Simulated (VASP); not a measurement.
# Rb2Se3I (P3m1) in VASP: single point with PBE

Aim: the single point of Rb2Se3I with PBE.

Everything below comes from runs of VASP 6.6.1. Logs are shortened: lines on timing, memory, paths and dates and some standing lists are left out, and cuts for length are marked.

## 1. The cell of the first run

Symmetry: P3m1, No. 156, trigonal system. The conventional cell has a = 7.496 Å, b = 7.496 Å, c = 7.142 Å, α = 90.00°, β = 90.00°, γ = 120.00°. Within 5.3 Å of Rb (site symmetry 3m) lie 6 Se at 3.86 Å and 3 I at 4.39 Å and 3 Rb at 5.20 Å. Rb (site symmetry 3m) has 2 I at 3.54 to 3.61 Å and 3 Se at 3.61 Å within 4.6 Å. Within 3.4 Å of Se (site symmetry m) lie 2 Se at 2.59 Å and 1 I at 3.15 Å. I (site symmetry 3m) has 3 Se at 3.15 Å and 2 Rb at 3.54 to 3.61 Å within 4.1 Å.

The cell was generated, and may not be a known phase.

## 2. Single point, PBE

File INCAR:

```
SYSTEM = Rb2Se3I
ALGO     = Normal         ! electronic algorithm
EDIFF    = 1E-6           ! SCF threshold, eV
ENCUT    = 500            ! plane-wave cutoff, eV
GGA      = PE             ! functional
GGA_COMPAT= .False.      
ISIF     = 2              ! what is computed and relaxed
ISMEAR   = 0              ! smearing method
LASPH    = .True.         ! aspherical terms in the spheres
LCHARG   = .True.         ! write CHGCAR
LELF     = .True.         ! ELF
LREAL    = .False.        ! projectors in reciprocal space
LVHAR    = .True.       
LWAVE    = .False.        ! write WAVECAR
NBANDS   = 30             ! bands
NELM     = 120            ! most SCF steps
PREC     = Accurate       ! precision mode
SIGMA    = 0.2            ! smearing width, eV
```

File KPOINTS:

```
k-points
0
Gamma
  3 3 3
  0 0 0
```

File POSCAR:

```
Rb2Se3I
1.0
    7.4956307705     -0.0000000031      0.0000000000
   -3.7478153826      6.4914066662      0.0000000000
    0.0000000000      0.0000000000      7.1416560381
Rb Se I
2 3 1
Direct
    0.0000000000      0.0000000000      0.3564541697
    0.6666666667      0.3333333333      0.9524716209
    0.4483985837      0.5516014163      0.2649317479
    0.4483985837      0.8967971675      0.2649317479
    0.1032028325      0.5516014163      0.2649317479
    0.6666666667      0.3333333333      0.4572631756
```

Potentials or basis: VASP PAW PBE potentials, release 64 (Rb_sv, Se, I).

Command:

```console
> cat potpaw_PBE.64/Rb_sv/POTCAR potpaw_PBE.64/Se/POTCAR potpaw_PBE.64/I/POTCAR > POTCAR
> mpirun -np 1 vasp_std > vasp.out
```

OUTCAR:

```text
SYSTEM = Rb2Se3I
   EDIFF = 1E-6
   ENCUT = 500
   GGA = PE
   ISIF = 2
   ISMEAR = 0
   LASPH = .True.
   LREAL = .False.
   NELM = 120
   PREC = Accurate

 ion  position               nearest neighbor table
   1  0.000  0.000  0.356-   4 3.86   5 3.86   3 3.86   3 3.86   4 3.86   5 3.86   6 4.39   6 4.39
                             6 4.39   2 5.20   2 5.20   2 5.20
   2  0.667  0.333  0.952-   6 3.54   6 3.61   5 3.61   4 3.61   3 3.61   1 5.20   1 5.20   1 5.20

   3  0.448  0.552  0.265-   5 2.59   4 2.59   6 3.15   2 3.61   1 3.86   1 3.86
   4  0.448  0.897  0.265-   5 2.59   3 2.59   6 3.15   2 3.61   1 3.86   1 3.86
   5  0.103  0.552  0.265-   4 2.59   3 2.59   6 3.15   2 3.61   1 3.86   1 3.86
   6  0.667  0.333  0.457-   5 3.15   4 3.15   3 3.15   2 3.54   2 3.61   1 4.39   1 4.39   1 4.39

  LATTYP: Found a hexagonal cell.
 ALAT       =     7.4956307705
 C/A-ratio  =     0.9527758579

  Lattice vectors:

 A1 = (   7.4956307705,  -0.0000000031,   0.0000000000)
 A2 = (  -3.7478153826,   6.4914066662,   0.0000000000)
 A3 = (   0.0000000000,   0.0000000000,   7.1416560381)

Analysis of symmetry for initial positions (statically):
=====================================================================
 Subroutine PRICEL returns:
 Original cell was already a primitive cell.

 Routine SETGRP: Setting up the symmetry group for a
 hexagonal supercell.

 Subroutine GETGRP returns: Found  6 space group operations
 (whereof  6 operations were pure point group operations)
 out of a pool of 24 trial point group operations.

The static configuration has the point symmetry C_3v.

Analysis of symmetry for dynamics (positions and initial velocities):
=====================================================================
 Subroutine PRICEL returns:
 Original cell was already a primitive cell.

 Routine SETGRP: Setting up the symmetry group for a
 hexagonal supercell.

 Subroutine GETGRP returns: Found  6 space group operations
 (whereof  6 operations were pure point group operations)
 out of a pool of 24 trial point group operations.

The dynamic configuration has the point symmetry C_3v.

 Subroutine INISYM returns: Found  6 space group operations
 (whereof  6 operations are pure point group operations),
 and found     1 'primitive' translations

----------------------------------------------------------------------------------------

                                     Primitive cell
[... 83 lines left out ...]
   EDIFFG = 0.1E-04   stopping-criterion for IOM
   NSW    =      0    number of steps for IOM
   IBRION =     -1    ionic relax: 0-MD 1-quasi-New 2-CG
   NFREE  =      0    steps in history (QN), initial steepest desc. (CG)
   ISIF   =      2    stress and relaxation
   ISYM   =      2    0-nonsym 1-usesym 2-fastsym
   POTIM  = 0.5000    time-step for ionic-motion
   TEBEG  =    0.0;   TEEND  =   0.0 temperature during run
   PSTRESS=    0.0 pullay stress
   NELECT =      43.0000    total number of electrons
   NUPDOWN=      -1.0000    fix difference up-down
   EMIN   =  10.00;   EMAX   =-10.00  energy-range for DOS
   EFERMI =   0.00;   METHOD = LEGACY
   ISMEAR =     0;   SIGMA  =   0.20  broadening in eV -4-tet -1-fermi 0-gaus
   EFERMI_NEDOS =   21; number of points for ismear=-14 and -15
   IALGO  =     38    algorithm
   IMIX   =      4    mixing-type and parameters
     AMIX     =   0.40;   BMIX     =  1.00
     AMIX_MAG =   1.60;   BMIX_MAG =  1.00
  volume/ion in A,a.u.               =      57.92       390.83
  Fermi-wavevector in a.u.,A,eV,Ry     =   0.815797  1.541634  9.055024  0.665525
  Thomas-Fermi vector in A             =   1.925950
   LORBIT       =      0    0 simple, 1 ext, 2 COOP (PROOUT), +10 PAW based schemes
   GGA     = PE    functional components
   LHFCALC =     F    Hartree Fock is set to
   AEXX    =    0.0000 exact exchange contribution
   IVDW    =     0    specifies the selected vdW correction
   LEPSILON=     F    determine dielectric tensor
   LRPA    =     F    only Hartree local field effects (RPA)
 non-spin polarized calculation
 Gauss-broadening in eV      SIGMA  =   0.20
  energy-cutoff  :      500.00
  volume of cell :      347.49
 maximum number of plane-waves:      8846
 NGX is ok and might be reduce to    54

 number of electron      43.0000001 magnetization

 Free energy of the ion-electron system (eV)
  ---------------------------------------------------
  ext. energy  EPLUGINS =         0.00000000
  ---------------------------------------------------
  free energy    TOTEN  =       -16.39610277 eV

  energy without entropy =      -16.29617720  energy(sigma->0) =      -16.34613999

 E-fermi :   0.4694     XC(G=0):  -5.7564

 val. band max:        0.4688135094   @ k =   0.3333  -0.0000   0.0000
 cond. band min:       0.4714009936   @ k =   0.0000   0.3333   0.3333
 fundamental gap:      0.0025874842
 Fermi energy:         0.4693558889

 k-point     1 :       0.0000    0.0000    0.0000
  band No.  band energies     occupation
      1     -27.9947      2.00000
      2     -27.4836      2.00000
      3     -14.3171      2.00000
      4     -12.5355      2.00000
      5     -12.1456      2.00000
      6     -12.0346      2.00000
[... 220 lines left out ...]
     29       4.6190      0.00000
     30       5.1175      0.00000

------------------------ aborting loop because EDIFF is reached ----------------------------------------

  FORCE on cell =-STRESS in cart. coord.  units (eV):
  Direction    XX          YY          ZZ          XY          YZ          ZX
  --------------------------------------------------------------------------------------
  -------------------------------------------------------------------------------------
  Total        0.2590368      0.2590368      0.6153537     -0.0000000      0.0000000     -0.0000000
  in kB        1.1943350      1.1943350      2.8371968     -0.0000000      0.0000000     -0.0000000
  external PRESSURE =       1.7419556 kB  Pullay stress =       0.0000000 kB

 VOLUME and BASIS-vectors are now :
 -----------------------------------------------------------------------------
  energy-cutoff  :      500.00
  volume of cell :      347.49
      direct lattice vectors                 reciprocal lattice vectors
     7.495630771 -0.000000003  0.000000000     0.133411054  0.077024908  0.000000000
    -3.747815383  6.491406666  0.000000000     0.000000000  0.154049816  0.000000000
     0.000000000  0.000000000  7.141656038     0.000000000  0.000000000  0.140023546

 POSITION                                       TOTAL-FORCE (eV/Angst)
 -----------------------------------------------------------------------------------
      0.00000      0.00000      2.54567         0.000000      0.000000     -0.029260
      3.74782      2.16380      6.80222         0.000000      0.000000      0.025865
      1.29373      3.58067      1.89205         0.024010     -0.013862     -0.006226
      0.00000      5.82148      1.89205         0.000000      0.027724     -0.006226
     -1.29373      3.58067      1.89205        -0.024010     -0.013862     -0.006226
      3.74782      2.16380      3.26562         0.000000      0.000000      0.022072
 -----------------------------------------------------------------------------------
    total drift:                               -0.000000      0.000000     -0.000295

  FREE ENERGIE OF THE ION-ELECTRON SYSTEM (eV)
  ---------------------------------------------------
  free  energy   TOTEN  =       -16.3961027702 eV

  energy  without entropy=      -16.2961772046  energy(sigma->0) =      -16.34613999
```

Wall time 71 s (1 thread of Intel Xeon 8481C, shared host); peak memory 0.44 GiB.

What came out:

```yaml
Free_energy: -16.3961 eV
Pressure: 0.2 GPa
Largest_force: 0.029 eV/Å
Band_gap_on_the_k_mesh: zero (an odd number of electrons rules out a gap without spin polarisation)
```

Forces in eV/Å, atoms in the order of the input:
```
Rb   0.000  0.000 -0.029
Rb   0.000  0.000  0.026
Se   0.024 -0.014 -0.006
Se   0.000  0.028 -0.006
Se  -0.024 -0.014 -0.006
I    0.000  0.000  0.022
```

Stress tensor (GPa, compression positive):
```
0.12 0.00 0.00
0.00 0.12 0.00
0.00 0.00 0.28
```

Caveat: spin-orbit coupling is left out, which moves the levels of the heavy elements; an odd number of electrons without spin polarisation forces a metal; a magnetic or distorted state may lie lower.
